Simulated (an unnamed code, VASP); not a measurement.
## One calculation of Ta6F, two programs

```
Ta F
1.0
     4.60022    0.00000    0.00000
    -2.30011    3.98391    0.00000
     0.00000    0.00000   21.40177
Ta F
6 1
Direct
  0.66667 0.33333 0.18690
  0.33333 0.66667 0.23078
  0.00000 0.00000 0.27465
  0.66667 0.33333 0.31578
  0.33333 0.66667 0.35436
  0.00000 0.00000 0.39257
  0.66667 0.33333 0.40052
```

Alike in both runs: task single point; functional LDA; k mesh 6 × 6 × 1; occupations gaussian, width 0.1 eV; collinear spin.

```csv
,VASP,unnamed code
version,VASP 6.6.1,unnamed code
potentials or method,"VASP PAW LDA potentials, release 64 (Ta_pv, F), cutoff 520 eV","scalar-relativistic, plane waves, PAW"
valence electrons in the cell,73,85
```

```tsv
	VASP	unnamed code	unnamed code less VASP
gap on the k mesh at the Fermi level (eV)	none	none	-
rms of the force components (eV/Å)	2.033	1.937	-0.0962
net moment per atom (μB)	0.00	0.00	0.000
```

LDA's correlation is that of Perdew and Zunger in VASP and of Perdew and Wang (1992) in the unnamed code. Atom by atom the forces differ by 0.102 eV/Å (rms over components). A gap of «none» marks a metal or a gap that the smearing closes. VASP's potentials hold 73 valence electrons a cell and the unnamed code's 85, so a difference there can come from the potentials and not from the codes. The unnamed code's warnings: seeded moment not kept.

Spin-orbit coupling is off throughout.

Time and hardware:

- unnamed code: 51 s of wall time on 2 threads of an Arm Neoverse N1, started by `dft run input.yaml --threads 2 --pin off --max-ram 6144MiB --backend cpu --events-out ev --progress --plain --runs-dir out`.

Each time is that of a single run on a host shared with other jobs, which can slow it. A run may also have computed things that aren't shown. The unnamed code was a development build.
